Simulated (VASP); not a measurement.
Ta, 2 atoms in the cell. Symmetry: Im-3m, No. 229, cubic system. The conventional cell has a = 3.320 Å, b = 3.320 Å, c = 3.320 Å, α = 90.00°, β = 90.00°, γ = 90.00°. Ta (site symmetry m-3m) has 14 Ta at 2.88 to 3.32 Å within 3.8 Å. 

| Property | Result |
| --- | --- |
| Program | VASP 6.6.1 |
| Task | single point |
| Functional | PBE |
| Potentials or basis | VASP PAW PBE potentials, release 64 (Ta_pv) |
| Cutoff | 520 eV |
| k mesh | 12 × 12 × 12 |
| Occupations | fermi-dirac, width 0.1 eV |
| Spin | no spin polarisation |
| Dipole correction | no |
| Further INCAR settings | ALGO = Normal; EDIFF = 1e-07; NBANDS = 18 |

Potentials or basis: VASP PAW PBE potentials, release 64 (Ta_pv).

Launch:

```bash
$ cat potpaw_PBE.64/Ta_pv/POTCAR > POTCAR
$ mpirun -np 1 vasp_std > vasp.out
```

Hardware: 1 thread of Intel(R) Xeon(R) Processor (Emerald Rapids), with other jobs on the host.

Question: Estimate the wall time of this run.

Answer: Wall time 50 s on 1 thread of Intel(R) Xeon(R) Processor (Emerald Rapids) (shared host), peak memory 0.18 GiB. Counts: scf iterations 13, k points 84.
